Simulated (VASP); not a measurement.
# AlP (F-43m) in VASP: single point with r2SCAN

Aim: the single point of AlP with r2SCAN.

Everything below comes from runs of VASP 6.6.1. Logs are shortened: lines on timing, memory, paths and dates and some standing lists are left out, and cuts for length are marked.

## (1) The cell of the first run

It takes space group F-43m (No. 216, cubic). Conventional cell: a = 5.470 Å, b = 5.470 Å, c = 5.470 Å, α = 90.00°, β = 90.00°, γ = 90.00°. Within 3.1 Å of Al (site symmetry -43m) lie 4 P at 2.37 Å. P (site symmetry -43m) has 4 Al at 2.37 Å within 3.1 Å.

## (2) Single point, r2SCAN

POSCAR

```
AlP
1.0
    0.0000000000     10.9400000000     10.9400000000
   10.9400000000      0.0000000000     10.9400000000
   10.9400000000     10.9400000000      0.0000000000
Al P
64 64
Direct
    0.0000000000      0.0000000000      0.0000000000
    0.5000000000      0.0000000000      0.0000000000
    0.0000000000      0.5000000000      0.0000000000
    0.0000000000      0.0000000000      0.5000000000
    0.2500000000      0.2500000000      0.2500000000
    0.5000000000      0.5000000000      0.0000000000
[... 120 lines left out ...]
    0.0625000000      0.8125000000      0.8125000000
    0.5625000000      0.8125000000      0.8125000000
```

INCAR.step1

```
SYSTEM = AlP
ALGO = Normal
EDIFF = 1E-5
ENCUT = 550
GGA = PE
GGA_COMPAT = .False.
ISMEAR = -1
LASPH = .True.
LCHARG = .False.
LREAL = Auto
LWAVE = .True.
NBANDS = 326
NCORE = 4
NELM = 120
PREC = Accurate
SIGMA = 0.05
```

INCAR.step2

```
SYSTEM = AlP
ALGO = Normal
EDIFF = 1E-6
ENCUT = 550
GGA_COMPAT = .False.
ISIF = 2
ISMEAR = -1
ISTART = 1
LASPH = .True.
LCHARG = .False.
LMIXTAU = .True.
LREAL = Auto
LWAVE = .False.
METAGGA = R2SCAN
NBANDS = 326
NCORE = 4
NELM = 120
PREC = Accurate
SIGMA = 0.05
```

KPOINTS

```
k-points
0
Gamma
  1 1 1
  0 0 0
```

Potentials or basis: VASP PAW PBE potentials, release 64 (Al, P).

On the command line:

```sh
> cat potpaw_PBE.64/Al/POTCAR potpaw_PBE.64/P/POTCAR > POTCAR
> cp INCAR.step1 INCAR
> mpirun -np 4 vasp_gam > vasp.out
> cp INCAR.step2 INCAR
> mpirun -np 4 vasp_gam > vasp.out
```

OUTCAR:

```text
SYSTEM = AlP
   EDIFF = 1E-6
   ENCUT = 550
   ISIF = 2
   ISMEAR = -1
   ISTART = 1
   LASPH = .True.
   LREAL = Auto
   METAGGA = R2SCAN
   NELM = 120
   PREC = Accurate

 ion  position               nearest neighbor table
   1  0.000  0.000  0.000-  65 2.37  87 2.37 101 2.37 114 2.37
   2  0.500  0.000  0.000-  66 2.37  91 2.37 104 2.37 113 2.37
   3  0.000  0.500  0.000-  67 2.37  93 2.37  97 2.37 119 2.37
   4  0.000  0.000  0.500-  68 2.37  81 2.37 109 2.37 120 2.37
   5  0.250  0.250  0.250-  69 2.37  82 2.37  98 2.37 115 2.37
   6  0.500  0.500  0.000-  70 2.37  95 2.37  99 2.37 116 2.37
[... 128 lines left out ...]
 A1 = (   0.0000000000,  10.9400000000,  10.9400000000)
 A2 = (  10.9400000000,   0.0000000000,  10.9400000000)
 A3 = (  10.9400000000,  10.9400000000,   0.0000000000)

Analysis of symmetry for initial positions (statically):
=====================================================================
 Subroutine PRICEL returns following result:

  LATTYP: Found a face centered cubic cell.
 ALAT       =     5.4700000000

  Lattice vectors:

 A1 = (   0.0000000000,   2.7350000000,   2.7350000000)
 A2 = (   2.7350000000,   0.0000000000,   2.7350000000)
 A3 = (   2.7350000000,   2.7350000000,   0.0000000000)

  64 primitive cells build up your supercell.

 Routine SETGRP: Setting up the symmetry group for a
 face centered cubic supercell.

 Subroutine GETGRP returns: Found 24 space group operations
 (whereof 24 operations were pure point group operations)
 out of a pool of 48 trial point group operations.

The static configuration has the point symmetry T_d .

Analysis of symmetry for dynamics (positions and initial velocities):
=====================================================================
 Subroutine PRICEL returns following result:

  LATTYP: Found a face centered cubic cell.
 ALAT       =     5.4700000000

  Lattice vectors:

 A1 = (   0.0000000000,   2.7350000000,   2.7350000000)
 A2 = (   2.7350000000,   0.0000000000,   2.7350000000)
 A3 = (   2.7350000000,   2.7350000000,   0.0000000000)

  64 primitive cells build up your supercell.

 Routine SETGRP: Setting up the symmetry group for a
[... 80 lines left out ...]
   ENCUT  =  550.0 eV  40.42 Ry    6.36 a.u.  29.58 29.58 29.58*2*pi/ulx,y,z
   NELM   =    120;   NELMIN=  2; NELMDL=  0     # of ELM steps
   EDIFF  = 0.1E-05   stopping-criterion for ELM
   LREAL  =      T    real-space projection
   EDIFFG = 0.1E-04   stopping-criterion for IOM
   NSW    =      0    number of steps for IOM
   IBRION =     -1    ionic relax: 0-MD 1-quasi-New 2-CG
   NFREE  =      0    steps in history (QN), initial steepest desc. (CG)
   ISIF   =      2    stress and relaxation
   ISYM   =      2    0-nonsym 1-usesym 2-fastsym
   POTIM  = 0.5000    time-step for ionic-motion
   TEBEG  =    0.0;   TEEND  =   0.0 temperature during run
   PSTRESS=    0.0 pullay stress
   NELECT =     512.0000    total number of electrons
   NUPDOWN=      -1.0000    fix difference up-down
   EMIN   =  10.00;   EMAX   =-10.00  energy-range for DOS
   EFERMI =   0.00;   METHOD = LEGACY
   ISMEAR =    -1;   SIGMA  =   0.05  broadening in eV -4-tet -1-fermi 0-gaus
   EFERMI_NEDOS =   21; number of points for ismear=-14 and -15
   IALGO  =     38    algorithm
   IMIX   =      4    mixing-type and parameters
     AMIX     =   0.40;   BMIX     =  1.00
     AMIX_MAG =   1.60;   BMIX_MAG =  1.00
  volume/ion in A,a.u.               =      20.46       138.06
  Fermi-wavevector in a.u.,A,eV,Ry     =   0.950176  1.795573 12.283814  0.902835
  Thomas-Fermi vector in A             =   2.078528
   LORBIT       =      0    0 simple, 1 ext, 2 COOP (PROOUT), +10 PAW based schemes
   METAGGA = R2SCAN    functional components
   LHFCALC =     F    Hartree Fock is set to
   AEXX    =    0.0000 exact exchange contribution
   IVDW    =     0    specifies the selected vdW correction
   LEPSILON=     F    determine dielectric tensor
   LRPA    =     F    only Hartree local field effects (RPA)
 non-spin polarized calculation
  energy-cutoff  :      550.00
  volume of cell :     2618.68
 maximum number of plane-waves:     38377
 NGX is ok and might be reduce to   112

 number of electron     511.9999958 magnetization

 Free energy of the ion-electron system (eV)
  ---------------------------------------------------
  ext. energy  EPLUGINS =         0.00000000
  ---------------------------------------------------
  free energy    TOTEN  =     -1095.95394694 eV

  energy without entropy =    -1095.95394687  energy(sigma->0) =    -1095.95394690

 E-fermi :   5.3376     XC(G=0):  -9.5938

 val. band max:        4.3884132500   @ k =   0.0000   0.0000   0.0000
 cond. band min:       6.2868157582   @ k =   0.0000   0.0000   0.0000
 fundamental gap:      1.8984025083
 Fermi energy:         5.3375995843

 k-point     1 :       0.0000    0.0000    0.0000
  band No.  band energies     occupation
      1      -7.5678      2.00000
      2      -6.8852      2.00000
      3      -6.8852      2.00000
      4      -6.8852      2.00000
      5      -6.8852      2.00000
      6      -6.8852      2.00000
[... 260 lines left out ...]
    267       7.5485      0.00000
    268       7.5485      0.00000
 [bands above 268 left out]

------------------------ aborting loop because EDIFF is reached ----------------------------------------

  FORCE on cell =-STRESS in cart. coord.  units (eV):
  Direction    XX          YY          ZZ          XY          YZ          ZX
  --------------------------------------------------------------------------------------
  -------------------------------------------------------------------------------------
  Total        7.8015032      7.8015032      7.8015032      0.0000000     -0.0000000      0.0000000
  in kB        4.7731701      4.7731701      4.7731701      0.0000000     -0.0000000      0.0000000
  external PRESSURE =       4.7731701 kB  Pullay stress =       0.0000000 kB

 VOLUME and BASIS-vectors are now :
 -----------------------------------------------------------------------------
  energy-cutoff  :      550.00
  volume of cell :     2618.68
      direct lattice vectors                 reciprocal lattice vectors
     0.000000000 10.940000000 10.940000000    -0.045703839  0.045703839  0.045703839
    10.940000000  0.000000000 10.940000000     0.045703839 -0.045703839  0.045703839
    10.940000000 10.940000000  0.000000000     0.045703839  0.045703839 -0.045703839

 POSITION                                       TOTAL-FORCE (eV/Angst)
 -----------------------------------------------------------------------------------
      0.00000      0.00000      0.00000         0.000000      0.000000      0.000000
      0.00000      5.47000      5.47000         0.000000      0.000000      0.000000
      5.47000      0.00000      5.47000         0.000000      0.000000      0.000000
      5.47000      5.47000      0.00000         0.000000      0.000000      0.000000
      5.47000      5.47000      5.47000         0.000000      0.000000      0.000000
      5.47000      5.47000     10.94000         0.000000      0.000000      0.000000
[... 120 lines left out ...]
     17.77750      9.57250      9.57250        -0.000000     -0.000000     -0.000000
     17.77750     15.04250     15.04250        -0.000000     -0.000000     -0.000000
 -----------------------------------------------------------------------------------
    total drift:                               -0.000005     -0.000005     -0.000005

  FREE ENERGIE OF THE ION-ELECTRON SYSTEM (eV)
  ---------------------------------------------------
  free  energy   TOTEN  =     -1095.9539469379 eV

  energy  without entropy=    -1095.9539468696  energy(sigma->0) =    -1095.95394690
```

Wall time 1.6 h (4 MPI ranks of AMD EPYC, shared host); peak memory 1.1 GiB.

Results:

* Free energy: -1095.9539 eV
* Pressure: 0.5 GPa
* Band gap on the k mesh: 1.90 eV

Caveat: the k points lie up to 0.50 Å⁻¹ apart; the PAW data sets were made with another functional, which shifts forces and pressure a little; an odd mesh through Γ misses points on the zone boundary, where band edges can lie.
